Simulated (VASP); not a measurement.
RaS: elastic constants with PBE

The system is RaS.

```xyz
2
Lattice="3.9458 0.0000 0.0000 0.0000 3.9458 0.0000 0.0000 0.0000 3.9458" Properties=species:S:1:pos:R:3 pbc="T T T"
Ra    0.0000    0.0000    0.0000
S     1.9729    1.9729    1.9729
```

```
Program                   : VASP 6.6.1
Task                      : elastic constants
Functional                : PBE
Potentials or basis       : VASP PAW PBE potentials, release 64 (Ra_sv, S)
Cutoff                    : 500 eV
k mesh                    : 10 × 10 × 10
Occupations               : gaussian, width 0.05 eV
Spin                      : no spin polarisation
Dipole correction         : no
Ions in elastic constants : relaxed
Further INCAR settings    : ALGO = Normal; EDIFF = 1e-08; NBANDS = 15; IBRION = 6; POTIM = 0.015; NSW = 1; ISIF = 3
```

* Elastic constants C11, C12, C44: 109, 8, 11 GPa
* Voigt bulk modulus: 42 GPa
* Highest phonon frequency at Γ, LO-TO splitting left out: 96 cm⁻¹

Phonon frequencies in cm⁻¹ (negative: imaginary):
```tsv
q point	frequencies
(0.000, 0.000, 0.000)	0 0 0 96 96 96
```

Elastic tensor in Voigt notation (GPa, in the Cartesian axes of the cell as first typed):
```
109   8   8   0   0   0
  8 109   8   0   0   0
  8   8 109   0   0   0
  0   0   0  11   0   0
  0   0   0   0  11   0
  0   0   0   0   0  11
```

Clamped-ion elastic tensor (GPa):
```
109   8   8   0   0   0
  8 109   8   0   0   0
  8   8 109   0   0   0
  0   0   0  11   0   0
  0   0   0   0  11   0
  0   0   0   0   0  11
```

It took 34 min on 1 thread of Intel Xeon 8259CL, on a shared host, peak memory 0.59 GiB.
